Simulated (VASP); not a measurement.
# Mg2O5 (cubic X2O5 type) (Pn-3m) in VASP: further runs

Mg2O5 (cubic X2O5 type) is run at these levels: PBE; tasks: single point.

Everything below comes from runs of VASP 6.6.1. Logs are shortened: lines on timing, memory, paths and dates and some standing lists are left out, and cuts for length are marked.

### Step 1. The cell of the first run

Symmetry: Pn-3m, No. 224, cubic system. Conventional cell: a = 5.073 Å, b = 5.073 Å, c = 5.073 Å, α = 90.00°, β = 90.00°, γ = 90.00°. Within 2.9 Å of Mg (site symmetry -3m) lie 12 O at 2.20 to 2.54 Å. Within 2.9 Å of O (site symmetry -3m) lie 6 O at 2.20 Å and 6 Mg at 2.54 Å. Within 2.9 Å of O (site symmetry -42m) lie 4 Mg at 2.20 Å and 8 O at 2.20 to 2.54 Å.

### Step 2. Single point, PBE

The input, INCAR:

```
PREC = Accurate ; ENCUT = 520
EDIFF = 1E-7 ; ISMEAR = -1
SIGMA = 0.06122561905347299 ; LREAL = False
LASPH = True ; NELM = 60
ALGO = Normal ; ISIF = 2
LWAVE = False ; LCHARG = False
GGA = PE ; NBANDS = 47
```

The input, KPOINTS:

```
Automatic mesh
0
Gamma
  11 11 11
```

The input, POSCAR:

```
Mg2O5
1.0
    5.0730894730      0.0000000000      0.0000000000
    0.0000000000      5.0730894730      0.0000000000
    0.0000000000      0.0000000000      5.0730894730
Mg O
4 10
Direct
    0.0000000000      0.0000000000      0.0000000000
    0.5000000000      0.5000000000      0.0000000000
    0.5000000000      0.0000000000      0.5000000000
    0.0000000000      0.5000000000      0.5000000000
    0.5000000000      0.0000000000      0.0000000000
    0.0000000000      0.5000000000      0.0000000000
    0.0000000000      0.0000000000      0.5000000000
    0.5000000000      0.5000000000      0.5000000000
    0.7500000000      0.7500000000      0.2500000000
    0.7500000000      0.2500000000      0.7500000000
    0.2500000000      0.7500000000      0.7500000000
    0.7500000000      0.2500000000      0.2500000000
    0.2500000000      0.7500000000      0.2500000000
    0.2500000000      0.2500000000      0.7500000000
```

Potentials or basis: VASP PAW PBE potentials, release 64 (Mg, O).

On the command line:

```
$ cat potpaw_PBE.64/Mg/POTCAR potpaw_PBE.64/O/POTCAR > POTCAR
$ mpirun -np 1 vasp_std > vasp.out
```

OUTCAR:

```text
PREC = Accurate
   ENCUT = 520
   EDIFF = 1E-7
   ISMEAR = -1
   LREAL = False
   LASPH = True
   NELM = 60
   ISIF = 2
   GGA = PE

 ion  position               nearest neighbor table
   1  0.000  0.000  0.000-   9 2.20  10 2.20  11 2.20  12 2.20  13 2.20  14 2.20   5 2.54   6 2.54
                             7 2.54   7 2.54   6 2.54   5 2.54   3 3.59   4 3.59   2 3.59   2 3.59
   2  0.500  0.500  0.000-   9 2.20  10 2.20  11 2.20  12 2.20  13 2.20  14 2.20   5 2.54   6 2.54
                             8 2.54   8 2.54   5 2.54   6 2.54   3 3.59   4 3.59   1 3.59   1 3.59
   3  0.500  0.000  0.500-   9 2.20  10 2.20  11 2.20  12 2.20  13 2.20  14 2.20   5 2.54   7 2.54
                             8 2.54   5 2.54   8 2.54   7 2.54   1 3.59   2 3.59   1 3.59   2 3.59
   4  0.000  0.500  0.500-   9 2.20  10 2.20  11 2.20  12 2.20  13 2.20  14 2.20   6 2.54   7 2.54
                             8 2.54   6 2.54   7 2.54   8 2.54   1 3.59   2 3.59   1 3.59   1 3.59
   5  0.500  0.000  0.000-   1 2.54   2 2.54   3 2.54   3 2.54   2 2.54   1 2.54
   6  0.000  0.500  0.000-   1 2.54   2 2.54   4 2.54   4 2.54   1 2.54   2 2.54
   7  0.000  0.000  0.500-   1 2.54   3 2.54   4 2.54   1 2.54   4 2.54   3 2.54
   8  0.500  0.500  0.500-   2 2.54   3 2.54   4 2.54   2 2.54   3 2.54   4 2.54
   9  0.750  0.750  0.250-   1 2.20   2 2.20   3 2.20   4 2.20
  10  0.750  0.250  0.750-   1 2.20   2 2.20   3 2.20   4 2.20
  11  0.250  0.750  0.750-   1 2.20   2 2.20   3 2.20   4 2.20
  12  0.750  0.250  0.250-   1 2.20   2 2.20   3 2.20   4 2.20
  13  0.250  0.750  0.250-   1 2.20   2 2.20   3 2.20   4 2.20
  14  0.250  0.250  0.750-   1 2.20   2 2.20   3 2.20   4 2.20

  LATTYP: Found a simple cubic cell.
 ALAT       =     5.0730894730

  Lattice vectors:

 A1 = (   5.0730894730,   0.0000000000,   0.0000000000)
 A2 = (   0.0000000000,   5.0730894730,   0.0000000000)
 A3 = (   0.0000000000,   0.0000000000,   5.0730894730)

Analysis of symmetry for initial positions (statically):
=====================================================================
 Subroutine PRICEL returns:
 Original cell was already a primitive cell.

 Routine SETGRP: Setting up the symmetry group for a
 simple cubic supercell.

 Subroutine GETGRP returns: Found 48 space group operations
 (whereof 12 operations were pure point group operations)
 out of a pool of 48 trial point group operations.

The static configuration has the point symmetry D_3d.
 The point group associated with its full space group is O_h .

Analysis of symmetry for dynamics (positions and initial velocities):
=====================================================================
 Subroutine PRICEL returns:
 Original cell was already a primitive cell.

 Routine SETGRP: Setting up the symmetry group for a
 simple cubic supercell.

 Subroutine GETGRP returns: Found 48 space group operations
 (whereof 12 operations were pure point group operations)
 out of a pool of 48 trial point group operations.

The dynamic configuration has the point symmetry D_3d.
 The point group associated with its full space group is O_h .

 Subroutine INISYM returns: Found 48 space group operations
 (whereof 12 operations are pure point group operations),
 and found     1 'primitive' translations

----------------------------------------------------------------------------------------

                                     Primitive cell

  volume of cell :     130.5622

  direct lattice vectors                    reciprocal lattice vectors
     5.073089473  0.000000000  0.000000000     0.197118542  0.000000000  0.000000000
     0.000000000  5.073089473  0.000000000     0.000000000  0.197118542  0.000000000
     0.000000000  0.000000000  5.073089473     0.000000000  0.000000000  0.197118542

  length of vectors
     5.073089473  5.073089473  5.073089473     0.197118542  0.197118542  0.197118542

  position of ions in fractional coordinates (direct lattice)
     0.000000000  0.000000000  0.000000000
     0.500000000  0.500000000  0.000000000
     0.500000000  0.000000000  0.500000000
     0.000000000  0.500000000  0.500000000
     0.500000000  0.000000000  0.000000000
     0.000000000  0.500000000  0.000000000
     0.000000000  0.000000000  0.500000000
     0.500000000  0.500000000  0.500000000
     0.750000000  0.750000000  0.250000000
     0.750000000  0.250000000  0.750000000
     0.250000000  0.750000000  0.750000000
     0.750000000  0.250000000  0.250000000
     0.250000000  0.750000000  0.250000000
[... 36 lines left out ...]

  Shift w.r.t. Gamma in fractional coordinates (k-lattice)
     0.000000000  0.000000000  0.000000000

 Subroutine IBZKPT returns following result:
 ===========================================

 Found     56 irreducible k-points:

 Following reciprocal coordinates:
            Coordinates               Weight
  0.000000  0.000000  0.000000      1.000000
  0.090909  0.000000  0.000000      6.000000
  0.181818  0.000000  0.000000      6.000000
  0.272727  0.000000  0.000000      6.000000
  0.363636  0.000000  0.000000      6.000000
  0.454545  0.000000  0.000000      6.000000
[... 16 lines left out ...]
  0.181818  0.090909  0.090909     24.000000
  0.272727  0.090909  0.090909     24.000000
 [... further k-points ...]
   k-points           NKPTS =     56   k-points in BZ     NKDIM =     56   number of bands    NBANDS=     47
   number of dos      NEDOS =    301   number of ions     NIONS =     14
   total plane-waves  NPLWV =  64000
   dimension x,y,z NGX =    40 NGY =   40 NGZ =   40
   dimension x,y,z NGXF=    80 NGYF=   80 NGZF=   80
   ions per type =               4  10
   NGX,Y,Z   is equivalent  to a cutoff of  13.11, 13.11, 13.11 a.u.
   NGXF,Y,Z  is equivalent  to a cutoff of  26.22, 26.22, 26.22 a.u.
 SYSTEM =  unknown system
   PREC   = accura    normal or accurate (medium, high low for compatibility)
   ISTART =      0    job   : 0-new  1-cont  2-samecut
   ICHARG =      2    charge: 1-file 2-atom 10-const
   ISPIN  =      1    spin polarized calculation?
   LNONCOLLINEAR =      F non collinear calculations
   LSORBIT =      F    spin-orbit coupling
   LASPH  =      T    aspherical Exc in radial PAW
   ENCUT  =  520.0 eV  38.22 Ry    6.18 a.u.   9.43  9.43  9.43*2*pi/ulx,y,z
   NELM   =     60;   NELMIN=  2; NELMDL= -5     # of ELM steps
   EDIFF  = 0.1E-06   stopping-criterion for ELM
   LREAL  =      F    real-space projection
   EDIFFG = 0.1E-05   stopping-criterion for IOM
   NSW    =      0    number of steps for IOM
   IBRION =     -1    ionic relax: 0-MD 1-quasi-New 2-CG
   NFREE  =      0    steps in history (QN), initial steepest desc. (CG)
   ISIF   =      2    stress and relaxation
   ISYM   =      2    0-nonsym 1-usesym 2-fastsym
   POTIM  = 0.5000    time-step for ionic-motion
   TEBEG  =    0.0;   TEEND  =   0.0 temperature during run
   PSTRESS=    0.0 pullay stress
   NELECT =      68.0000    total number of electrons
   NUPDOWN=      -1.0000    fix difference up-down
   EMIN   =  10.00;   EMAX   =-10.00  energy-range for DOS
   EFERMI =   0.00;   METHOD = LEGACY
   ISMEAR =    -1;   SIGMA  =   0.06  broadening in eV -4-tet -1-fermi 0-gaus
   EFERMI_NEDOS =   21; number of points for ismear=-14 and -15
   IALGO  =     38    algorithm
   IMIX   =      4    mixing-type and parameters
     AMIX     =   0.40;   BMIX     =  1.00
     AMIX_MAG =   1.60;   BMIX_MAG =  1.00
  volume/ion in A,a.u.               =       9.33        62.93
  Fermi-wavevector in a.u.,A,eV,Ry     =   1.317160  2.489072 23.604899  1.734911
  Thomas-Fermi vector in A             =   2.447221
   LORBIT       =      0    0 simple, 1 ext, 2 COOP (PROOUT), +10 PAW based schemes
   GGA     = PE    functional components
   LHFCALC =     F    Hartree Fock is set to
   AEXX    =    0.0000 exact exchange contribution
   IVDW    =     0    specifies the selected vdW correction
   LEPSILON=     F    determine dielectric tensor
   LRPA    =     F    only Hartree local field effects (RPA)
 non-spin polarized calculation
  energy-cutoff  :      520.00
  volume of cell :      130.56
 maximum number of plane-waves:      3545
 NGX is ok and might be reduce to    40

 number of electron      68.0000055 magnetization

 Free energy of the ion-electron system (eV)
  ---------------------------------------------------
  ext. energy  EPLUGINS =         0.00000000
  ---------------------------------------------------
  free energy    TOTEN  =       -58.94337812 eV

  energy without entropy =      -58.68392305  energy(sigma->0) =      -58.81365059

 E-fermi :   3.4482     XC(G=0): -11.0203

 val. band max:        3.4460422753   @ k =   0.3636   0.0909   0.0909
 cond. band min:       3.4531420374   @ k =   0.3636   0.3636   0.0000
 fundamental gap:      0.0070997622
 Fermi energy:         3.4481582982

 k-point     1 :       0.0000    0.0000    0.0000
  band No.  band energies     occupation
      1     -16.7232      2.00000
      2     -14.3942      2.00000
      3     -14.3942      2.00000
      4     -14.2436      2.00000
      5     -14.2436      2.00000
      6     -14.2436      2.00000
[... 1165 lines left out ...]
     45      12.3410      0.00000
     46      14.2908      0.00000

 [... further k-points ...]

 [bands above 46 left out]

------------------------ aborting loop because EDIFF is reached ----------------------------------------

  FORCE on cell =-STRESS in cart. coord.  units (eV):
  Direction    XX          YY          ZZ          XY          YZ          ZX
  --------------------------------------------------------------------------------------
  -------------------------------------------------------------------------------------
  Total        6.2315554      6.2315554      6.2315554      0.0000000      0.0000000      0.0000000
  in kB       76.4697155     76.4697155     76.4697155      0.0000000      0.0000000      0.0000000
  external PRESSURE =      76.4697155 kB  Pullay stress =       0.0000000 kB

 VOLUME and BASIS-vectors are now :
 -----------------------------------------------------------------------------
  energy-cutoff  :      520.00
  volume of cell :      130.56
      direct lattice vectors                 reciprocal lattice vectors
     5.073089473  0.000000000  0.000000000     0.197118542  0.000000000  0.000000000
     0.000000000  5.073089473  0.000000000     0.000000000  0.197118542  0.000000000
     0.000000000  0.000000000  5.073089473     0.000000000  0.000000000  0.197118542

 POSITION                                       TOTAL-FORCE (eV/Angst)
 -----------------------------------------------------------------------------------
      0.00000      0.00000      0.00000        -0.000000      0.000000      0.000000
      2.53654      2.53654      0.00000        -0.000000      0.000000      0.000000
      2.53654      0.00000      2.53654        -0.000000      0.000000      0.000000
      0.00000      2.53654      2.53654        -0.000000      0.000000      0.000000
      2.53654      0.00000      0.00000        -0.000000      0.000000      0.000000
      0.00000      2.53654      0.00000        -0.000000      0.000000      0.000000
      0.00000      0.00000      2.53654        -0.000000      0.000000      0.000000
      2.53654      2.53654      2.53654        -0.000000      0.000000      0.000000
      3.80482      3.80482      1.26827        -0.000000      0.000000     -0.000000
      3.80482      1.26827      3.80482        -0.000000     -0.000000      0.000000
      1.26827      3.80482      3.80482         0.000000     -0.000000     -0.000000
      3.80482      1.26827      1.26827        -0.000000      0.000000      0.000000
      1.26827      3.80482      1.26827        -0.000000     -0.000000     -0.000000
      1.26827      1.26827      3.80482         0.000000      0.000000     -0.000000
 -----------------------------------------------------------------------------------
    total drift:                               -0.000000      0.000000      0.000000

  FREE ENERGIE OF THE ION-ELECTRON SYSTEM (eV)
  ---------------------------------------------------
  free  energy   TOTEN  =       -58.9433781227 eV

  energy  without entropy=      -58.6839230506  energy(sigma->0) =      -58.81365059
```

Run time: 5.7 min. Hardware: 1 thread of Intel Xeon Platinum 8488C (Sapphire Rapids), shared host; peak memory 0.39 GiB.

Results:

```yaml
Free_energy: -58.9434 eV
Pressure: 7.6 GPa
Band_gap_on_the_k_mesh: zero (bands 34 and 35 overlap by 0.31 eV)
```

Levels at points of the mesh, in eV from the Fermi level:
| k point | band 32 | band 33 | band 34 | band 35 | band 36 | band 37 |
| --- | --- | --- | --- | --- | --- | --- |
| (0.00, 0.00, 0.00) | -0.09 | -0.09 | -0.09 | 0.32 | 0.32 | 0.32 |

Caveat: the cell stands under pressure; semilocal functionals underestimate gaps, and a narrow one can read as zero.

(Part 1 of 2 ends here.)
